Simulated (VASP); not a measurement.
Write the native input for VASP 6.6.1 that does the following.

| Quantity | Value |
| --- | --- |
| Task | single point |
| Functional | r2SCAN |
| Potentials or basis | VASP PAW PBE potentials, release 64 (Pd, S) |
| Cutoff | 440 eV |
| k mesh | 12 × 12 × 1 |
| Occupations | gaussian, width 0.01 eV |
| Spin | no spin polarisation |
| Dipole correction | yes |
| Further INCAR settings | ALGO = Normal; EDIFF = 1e-06; NBANDS = 18 |

The system is PdS2, a slab with vacuum.

```
CELL_PARAMETERS angstrom
3.51330 0.00000 0.00000
-1.75665 3.04261 0.00000
0.00000 0.00000 29.74127
ATOMIC_POSITIONS crystal
Pd 0.00000 0.00000 0.30261
S 0.33333 0.66667 0.34482
S 0.66667 0.33333 0.26040
```

One way to write it, as run:

POSCAR

```
PdS2
1.0
    3.5132980557      0.0000000000      0.0000000000
   -1.7566490279      3.0426053673      0.0000000000
    0.0000000000      0.0000000000     29.7412674448
Pd S
1 2
Direct
    0.0000000000      0.0000000000      0.3026098339
    0.3333333333      0.6666666667      0.3448168276
    0.6666666667      0.3333333333      0.2604028402
```

INCAR.step1

```
PREC = Accurate ; ENCUT = 440
ISMEAR = 0 ; SIGMA = 0.01
LREAL = F ; LASPH = T
NELM = 120 ; LDIPOL = T
IDIPOL = 3 ; DIPOL = 0.5 0.5 0.303
NBANDS = 18 ; GGA = PE
ALGO = Normal ; EDIFF = 1E-5
LWAVE = T ; LCHARG = F
GGA_COMPAT = F ; NELMDL = -8
```

INCAR.step2

```
PREC = Accurate ; ENCUT = 440
EDIFF = 1E-6 ; ISMEAR = 0
SIGMA = 0.01 ; LREAL = F
LASPH = T ; NELM = 120
ALGO = Normal ; ISIF = 2
LWAVE = F ; LCHARG = F
LDIPOL = T ; IDIPOL = 3
DIPOL = 0.5 0.5 0.303 ; METAGGA = R2SCAN
LMIXTAU = T ; NBANDS = 18
ISTART = 1 ; GGA_COMPAT = F
```

KPOINTS

```
regular mesh
0
Gamma
  12 12 1
```

Potentials or basis: VASP PAW PBE potentials, release 64 (Pd, S).

Launch:

```sh
$ cat potpaw_PBE.64/Pd/POTCAR potpaw_PBE.64/S/POTCAR > POTCAR
$ cp INCAR.step1 INCAR
$ mpirun -np 1 vasp_std > vasp.out
$ cp INCAR.step2 INCAR
$ mpirun -np 1 vasp_std > vasp.out
```

Results of the run:

- Largest force: 0.012 eV/Å
- Band gap on the k mesh: 1.39 eV (least direct gap 1.69 eV)

Caveat: the PAW data sets were made with another functional, which shifts forces and pressure a little.

Wall time 8.2 min on 1 thread of Intel(R) Xeon(R) Processor (Emerald Rapids), on a shared host, peak memory 0.42 GiB.
